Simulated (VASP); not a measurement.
**Si64N (a cell with a defect): single point with PBEsol**

System: Si64N (a cell with a defect).

```
Si N
1.0
    10.86558    0.00000    0.00000
     0.00000   10.86558    0.00000
     0.00000    0.00000   10.86558
Si N
64 1
Direct
  0.99851 0.99852 0.00131
  0.00564 0.00538 0.49803
  0.99754 0.49794 0.00029
  0.99769 0.49917 0.50090
  0.49851 0.99734 0.99768
  0.49888 0.99793 0.50122
  0.49838 0.49836 0.00174
  0.47768 0.47915 0.47731
  0.12279 0.12423 0.12532
  0.12745 0.12679 0.62496
  0.11972 0.62687 0.12228
  0.12250 0.62434 0.62535
  0.62631 0.11997 0.12029
  0.62288 0.12392 0.62556
  0.62302 0.62408 0.12611
  0.64571 0.64310 0.63540
  0.24584 0.24605 0.99642
  0.24918 0.24970 0.49918
  0.25012 0.75011 0.00292
  0.24865 0.74602 0.49993
  0.74957 0.25103 0.00150
  0.74537 0.24849 0.49974
  0.74891 0.74945 0.00283
  0.76398 0.76566 0.50844
  0.37087 0.37035 0.12045
  0.36919 0.37353 0.62889
  0.37673 0.87459 0.12681
  0.37523 0.87087 0.62469
  0.87150 0.37808 0.12754
  0.87220 0.37391 0.62409
  0.87419 0.87428 0.12728
  0.88623 0.88805 0.62939
  0.24819 0.99804 0.24948
  0.25014 0.99752 0.74838
  0.24121 0.49358 0.24308
  0.24595 0.50049 0.75239
  0.74767 0.99812 0.25165
  0.74992 0.00203 0.75178
  0.74548 0.50110 0.25509
  0.75422 0.49745 0.75625
  0.37245 0.12140 0.37603
  0.37437 0.12336 0.87258
  0.36202 0.62406 0.36136
  0.37239 0.62327 0.87815
  0.87291 0.12489 0.37440
  0.87441 0.12582 0.87728
  0.87064 0.62629 0.38073
  0.87571 0.62828 0.87616
  0.99653 0.24946 0.24926
  0.99745 0.24799 0.74849
  0.99671 0.74693 0.25286
  0.00201 0.75249 0.75170
  0.49346 0.23928 0.24232
  0.49932 0.25005 0.75022
  0.50101 0.74891 0.25314
  0.49705 0.74762 0.75460
  0.12098 0.37315 0.37541
  0.12104 0.37366 0.87367
  0.12435 0.87294 0.37398
  0.12672 0.87574 0.87739
  0.62108 0.36084 0.36250
  0.62364 0.37498 0.87615
  0.62642 0.87334 0.37977
  0.62625 0.87336 0.87398
  0.59434 0.57368 0.50657
```

```json
{"Program": "VASP 6.6.1", "Task": "single point", "Functional": "PBEsol", "Potentials or basis": "VASP PAW PBE potentials, release 64 (Si, N)", "Cutoff": "520 eV", "k mesh": "1 × 1 × 1, shifted", "Occupations": "fermi-dirac, width 0.05 eV", "Spin": "collinear spin", "Dipole correction": "no", "Charge": "1", "Further INCAR settings": "LREAL = Auto; ALGO = Normal; EDIFF = 1e-06; NBANDS = 172; ISYM = 0; NELECT = 260.0"}
```

* Largest force: 0.373 eV/Å
* Net moment: 0.06 μB per cell
* Valence electrons inside the program's atomic spheres: Si 1.69, 1.70, 1.71, 1.68 (each value once); N 3.79

Forces in eV/Å, atoms in the order of the input:
```
Si   0.022  0.045  0.004
Si   0.023  0.056 -0.094
Si  -0.020  0.230 -0.109
Si   0.018  0.039 -0.005
Si   0.129  0.012 -0.081
Si   0.019  0.035  0.000
Si   0.004  0.023 -0.001
Si  -0.073 -0.007 -0.318
Si  -0.027 -0.044  0.023
Si  -0.043 -0.068  0.033
Si   0.050 -0.251  0.071
Si  -0.023 -0.021  0.024
Si  -0.156 -0.003  0.070
Si  -0.011 -0.035  0.017
Si  -0.006 -0.036  0.011
Si  -0.026 -0.197  0.063
Si   0.052  0.061 -0.045
Si   0.034  0.089  0.035
Si   0.021  0.046 -0.001
Si   0.012  0.072 -0.074
Si   0.013  0.047  0.002
Si   0.062  0.041 -0.057
Si   0.010  0.026 -0.077
Si  -0.003 -0.013 -0.152
Si   0.001 -0.005  0.086
Si  -0.016 -0.104 -0.072
Si  -0.020 -0.059  0.015
Si  -0.055 -0.041  0.003
Si  -0.040 -0.048  0.033
Si  -0.042 -0.052 -0.001
Si  -0.044 -0.066  0.011
Si   0.001 -0.024  0.026
Si   0.019  0.027  0.011
Si   0.023  0.054 -0.026
Si  -0.060  0.202 -0.145
Si   0.040  0.049 -0.017
Si   0.036  0.032 -0.029
Si   0.011  0.041  0.011
Si  -0.004 -0.006 -0.018
Si  -0.039  0.264 -0.085
Si  -0.025 -0.028 -0.011
Si  -0.026 -0.050  0.068
Si   0.046 -0.217  0.167
Si  -0.020 -0.067 -0.011
Si  -0.026 -0.044  0.073
Si  -0.046 -0.027  0.005
Si  -0.029 -0.026  0.023
Si   0.065 -0.191  0.127
Si   0.023  0.051  0.000
Si   0.038  0.066 -0.025
Si   0.004  0.057 -0.023
Si   0.009  0.000  0.002
Si   0.134 -0.033 -0.139
Si   0.005  0.044 -0.005
Si  -0.006 -0.003  0.006
Si   0.217  0.092 -0.088
Si   0.001 -0.033  0.002
Si  -0.029 -0.053  0.068
Si  -0.029 -0.046  0.084
Si  -0.021 -0.048 -0.015
Si  -0.133  0.067  0.132
Si  -0.023 -0.045  0.009
Si  -0.025 -0.057  0.007
Si  -0.130 -0.008  0.107
N    0.138  0.187  0.292
```

Levels at points of the mesh, in eV from the Fermi level:
Spin up:
| k point | band 128 | band 129 | band 130 | band 131 | band 132 | band 133 |
| --- | --- | --- | --- | --- | --- | --- |
| (0.25, 0.25, 0.25) | -0.30 | -0.14 | -0.02 | 0.26 | 0.96 | 1.09 |
Spin down:
```csv
k point,band 127,band 128,band 129,band 130,band 131,band 132,band 133,band 134
"(0.25, 0.25, 0.25)",-0.52,-0.29,-0.14,-0.01,0.27,0.96,1.09,1.11
```

Run time: 33 min on 4 MPI ranks on AMD EPYC 7R43 64-Core Processor (Zen 3) (shared host), peak memory 0.65 GiB a rank.

Caveat: the cell carries a net charge on a neutralising background, which shifts energy and pressure; the cell is charged against a uniform background, so pressure and absolute levels hang on convention; the PAW data sets were made with another functional, which shifts forces and pressure a little.
